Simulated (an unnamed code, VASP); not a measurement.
**Si5S in VASP and in the unnamed code**

```xyz
6
Lattice="4.5996 0.0000 0.0000 -2.2998 3.9834 0.0000 0.0000 0.0000 4.9694" Properties=species:S:1:pos:R:3 pbc="T T T"
Si    0.0000    2.6556    2.4847
Si    2.2998    1.3278    2.4847
Si    0.0000    2.6556    0.0000
Si    2.2998    1.3278    0.0000
Si    0.0000    0.0000    0.0000
S     0.0000    0.0000    2.4847
```

Alike in both runs: functional PBE; k mesh 6 × 6 × 4; occupations gaussian, width 0.1 eV; no spin polarisation.

The unnamed code relaxed the structure, and its values are those at the end. VASP's run is a single point on that final structure, the one shown.

|  | VASP | unnamed code |
| --- | --- | --- |
| version | VASP 6.6.1 | unnamed code |
| potentials or method | VASP PAW PBE potentials, release 64 (Si, S) | scalar-relativistic, plane waves, PAW |
| plane-wave cutoff (eV) | 520 | 420 |
| valence electrons in the cell | 26 | 26 |

```csv
,VASP,unnamed code,unnamed code less VASP
gap on the k mesh at the Fermi level (eV),none,none,-
pressure (GPa),0.1,0.1,+0.06
```

A gap of «none» marks a metal or a gap that the smearing closes.

Cost of the runs:

- unnamed code: 10 s of wall time on 1 thread of an Intel Xeon 6975P-C (Granite Rapids), started by `dft run input.yaml --threads 1 --pin off --max-ram 2560MiB --backend cpu --events-out ev --progress --plain --runs-dir out`.

Each time is that of a single run on a shared host, so it is rough. The unnamed code's time covers its whole relaxation, of 6 steps. The unnamed code was a development build.
